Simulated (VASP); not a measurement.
# HgTe (P3_221) in VASP: single point with r2SCAN

Aim: the single point of HgTe with r2SCAN.

All numbers are computed with VASP 6.6.1; they aren't measurements. Logs are shortened: lines on timing, memory, paths and dates and some standing lists are left out, and cuts for length are marked.

### 1 The cell of the first run

Symmetry: P3_221, No. 154, trigonal system. The conventional cell has a = 4.663 Å, b = 4.663 Å, c = 10.408 Å, α = 90.00°, β = 90.00°, γ = 120.00°. Hg (site symmetry 2) has 6 Te at 2.72 to 3.68 Å within 3.7 Å. Within 3.7 Å of Te (site symmetry 2) lie 6 Hg at 2.72 to 3.68 Å.

### 2 Single point, r2SCAN

The input, POSCAR:

```
HgTe
1.0
    4.6629258700      0.0000000000      0.0000000000
   -2.3314629300      4.0382122600      0.0000000000
    0.0000000000      0.0000000000     10.4080035000
Hg Te
3 3
Direct
    0.6883191686      0.6883191697      0.0000000000
    0.3116808288      0.0000000000      0.6666666695
    0.0000000004      0.3116808303      0.3333333305
    0.5137171986      0.5137171987      0.5000000000
    0.4862828004      0.0000000000      0.1666666695
   -0.0000000002      0.4862827988      0.8333333305
```

The input, INCAR.step1:

```
SYSTEM = HgTe
  PREC = Accurate
  ENCUT = 550
  ISMEAR = 1
  SIGMA = 0.02
  LREAL = .FALSE.
  LASPH = .TRUE.
  NELM = 120
  NBANDS = 36
  GGA = PE
  ALGO = Normal
  EDIFF = 1E-5
  LWAVE = .TRUE.
  LCHARG = .FALSE.
  GGA_COMPAT = .FALSE.
```

The input, INCAR.step2:

```
SYSTEM = HgTe
  PREC = Accurate
  ENCUT = 550
  EDIFF = 1E-6
  ISMEAR = 1
  SIGMA = 0.02
  LREAL = .FALSE.
  LASPH = .TRUE.
  NELM = 120
  ALGO = Normal
  ISIF = 2
  LWAVE = .FALSE.
  LCHARG = .FALSE.
  METAGGA = R2SCAN
  LMIXTAU = .TRUE.
  NBANDS = 36
  ISTART = 1
  GGA_COMPAT = .FALSE.
```

The input, KPOINTS:

```
regular mesh
0
G
  5 5 2
  0 0 0
```

Potentials or basis: VASP PAW PBE potentials, release 64 (Hg, Te).

Started as:

```
cat potpaw_PBE.64/Hg/POTCAR potpaw_PBE.64/Te/POTCAR > POTCAR
cp INCAR.step1 INCAR
mpirun -np 1 vasp_std > vasp.out
cp INCAR.step2 INCAR
mpirun -np 1 vasp_std > vasp.out
```

OUTCAR:

```text
SYSTEM = HgTe
   PREC = Accurate
   ENCUT = 550
   EDIFF = 1E-6
   ISMEAR = 1
   LREAL = .FALSE.
   LASPH = .TRUE.
   NELM = 120
   ISIF = 2
   METAGGA = R2SCAN
   ISTART = 1

 ion  position               nearest neighbor table
   1  0.688  0.688  0.000-   5 2.72   6 2.72   6 3.34   5 3.34   6 3.68   5 3.68
   2  0.312  0.000  0.667-   6 2.72   4 2.72   6 3.34   4 3.34   6 3.68   4 3.68
   3  0.000  0.312  0.333-   5 2.72   4 2.72   5 3.34   4 3.34   5 3.68   4 3.68
   4  0.514  0.514  0.500-   3 2.72   2 2.72   3 3.34   2 3.34   2 3.68   3 3.68
   5  0.486  0.000  0.167-   3 2.72   1 2.72   3 3.34   1 3.34   3 3.68   1 3.68
   6  1.000  0.486  0.833-   2 2.72   1 2.72   2 3.34   1 3.34   2 3.68   1 3.68

  LATTYP: Found a hexagonal cell.
 ALAT       =     4.6629258700
 C/A-ratio  =     2.2320756946

  Lattice vectors:

 A1 = (   4.6629258700,   0.0000000000,   0.0000000000)
 A2 = (  -2.3314629300,   4.0382122600,   0.0000000000)
 A3 = (   0.0000000000,   0.0000000000,  10.4080035000)

Analysis of symmetry for initial positions (statically):
=====================================================================
 Subroutine PRICEL returns:
 Original cell was already a primitive cell.

 Routine SETGRP: Setting up the symmetry group for a
 hexagonal supercell.

 Subroutine GETGRP returns: Found  6 space group operations
 (whereof  2 operations were pure point group operations)
 out of a pool of 24 trial point group operations.

The static configuration has the point symmetry C_2 .
 The point group associated with its full space group is D_3 .

Analysis of symmetry for dynamics (positions and initial velocities):
=====================================================================
 Subroutine PRICEL returns:
 Original cell was already a primitive cell.

 Routine SETGRP: Setting up the symmetry group for a
 hexagonal supercell.

 Subroutine GETGRP returns: Found  6 space group operations
 (whereof  2 operations were pure point group operations)
 out of a pool of 24 trial point group operations.

The dynamic configuration has the point symmetry C_2 .
 The point group associated with its full space group is D_3 .

 Subroutine INISYM returns: Found  6 space group operations
 (whereof  2 operations are pure point group operations),
 and found     1 'primitive' translations

----------------------------------------------------------------------------------------

                                     Primitive cell

  volume of cell :     195.9815

  direct lattice vectors                    reciprocal lattice vectors
[... 86 lines left out ...]
   ISIF   =      2    stress and relaxation
   ISYM   =      2    0-nonsym 1-usesym 2-fastsym
   POTIM  = 0.5000    time-step for ionic-motion
   TEBEG  =    0.0;   TEEND  =   0.0 temperature during run
   PSTRESS=    0.0 pullay stress
   NELECT =      54.0000    total number of electrons
   NUPDOWN=      -1.0000    fix difference up-down
   EMIN   =  10.00;   EMAX   =-10.00  energy-range for DOS
   EFERMI =   0.00;   METHOD = LEGACY
   ISMEAR =     1;   SIGMA  =   0.02  broadening in eV -4-tet -1-fermi 0-gaus
   EFERMI_NEDOS =   21; number of points for ismear=-14 and -15
   IALGO  =     38    algorithm
   IMIX   =      4    mixing-type and parameters
     AMIX     =   0.40;   BMIX     =  1.00
     AMIX_MAG =   1.60;   BMIX_MAG =  1.00
  volume/ion in A,a.u.               =      32.66       220.42
  Fermi-wavevector in a.u.,A,eV,Ry     =   1.065290  2.013106 15.440464  1.134842
  Thomas-Fermi vector in A             =   2.200836
   LORBIT       =      0    0 simple, 1 ext, 2 COOP (PROOUT), +10 PAW based schemes
   METAGGA = R2SCAN    functional components
   LHFCALC =     F    Hartree Fock is set to
   AEXX    =    0.0000 exact exchange contribution
   IVDW    =     0    specifies the selected vdW correction
   LEPSILON=     F    determine dielectric tensor
   LRPA    =     F    only Hartree local field effects (RPA)
 non-spin polarized calculation
 Methfessel and Paxton  Order N= 1 SIGMA  =   0.02
  energy-cutoff  :      550.00
  volume of cell :      195.98
 maximum number of plane-waves:      5762
 NGX is ok and might be reduce to    36
   NGX = 17   NGY = 17   NGZ = 39

 number of electron      54.0000001 magnetization

 Free energy of the ion-electron system (eV)
  ---------------------------------------------------
  ext. energy  EPLUGINS =         0.00000000
  ---------------------------------------------------
  free energy    TOTEN  =      -225.25661461 eV

  energy without entropy =     -225.25663781  energy(sigma->0) =     -225.25662235

 E-fermi :   2.9951     XC(G=0):  -9.5918

 val. band max:        2.9782134511   @ k =   0.0000   0.0000   0.5000
 cond. band min:       3.8729711759   @ k =   0.0000   0.0000   0.0000
 fundamental gap:      0.8947577248
 Fermi energy:         2.9950510954

 k-point     1 :       0.0000    0.0000    0.0000
  band No.  band energies     occupation
      1      -9.2597      2.00000
      2      -8.3599      2.00000
      3      -8.3599      2.00000
      4      -4.5460      2.00000
      5      -4.5460      2.00000
      6      -4.2669      2.00000
[... 379 lines left out ...]
     35       8.7925      0.00000
     36       9.9479      0.00000

------------------------ aborting loop because EDIFF is reached ----------------------------------------

  FORCE on cell =-STRESS in cart. coord.  units (eV):
  Direction    XX          YY          ZZ          XY          YZ          ZX
  --------------------------------------------------------------------------------------
  -------------------------------------------------------------------------------------
  Total        0.0915654      0.0915654     -0.0037155      0.0000000      0.0000000      0.0000000
  in kB        0.7485607      0.7485607     -0.0303744      0.0000000      0.0000000      0.0000000
  external PRESSURE =       0.4889157 kB  Pullay stress =       0.0000000 kB

 VOLUME and BASIS-vectors are now :
 -----------------------------------------------------------------------------
  energy-cutoff  :      550.00
  volume of cell :      195.98
      direct lattice vectors                 reciprocal lattice vectors
     4.662925870  0.000000000  0.000000000     0.214457623  0.123817166  0.000000000
    -2.331462930  4.038212260  0.000000000     0.000000000  0.247634333  0.000000000
     0.000000000  0.000000000 10.408003500     0.000000000  0.000000000  0.096079906

 POSITION                                       TOTAL-FORCE (eV/Angst)
 -----------------------------------------------------------------------------------
      1.60479      2.77958      0.00000         0.002150      0.003724      0.000000
      1.45334      0.00000      6.93867        -0.004300     -0.000000     -0.000000
     -0.72667      1.25863      3.46933         0.002150     -0.003724      0.000000
      1.19771      2.07450      5.20400        -0.005804     -0.010052      0.000000
      2.26750      0.00000      1.73467         0.011607      0.000000      0.000000
      3.52918      1.96371      8.67334        -0.005804      0.010052      0.000000
 -----------------------------------------------------------------------------------
    total drift:                               -0.000006      0.000021      0.000001

  FREE ENERGIE OF THE ION-ELECTRON SYSTEM (eV)
  ---------------------------------------------------
  free  energy   TOTEN  =      -225.2566146146 eV

  energy  without entropy=     -225.2566378062  energy(sigma->0) =     -225.25662235
```

It took 3.3 min on 1 thread of Intel Xeon Platinum 8488C (Sapphire Rapids), shared host; peak memory 0.37 GiB.

Results:

```
Free energy            : -225.2566 eV
Pressure               : 0.0 GPa
Largest force          : 0.012 eV/Å
Band gap on the k mesh : 0.89 eV (least direct gap 1.07 eV)
```

Forces in eV/Å, atoms in the order of the input:
```
Hg   0.002  0.004  0.000
Hg  -0.004  0.000  0.000
Hg   0.002 -0.004  0.000
Te  -0.006 -0.010  0.000
Te   0.012  0.000  0.000
Te  -0.006  0.010  0.000
```

Caveat: the PAW data sets were made with another functional, which shifts forces and pressure a little; spin-orbit coupling is left out, which moves the levels of the heavy elements. A k mesh can miss the band edges.
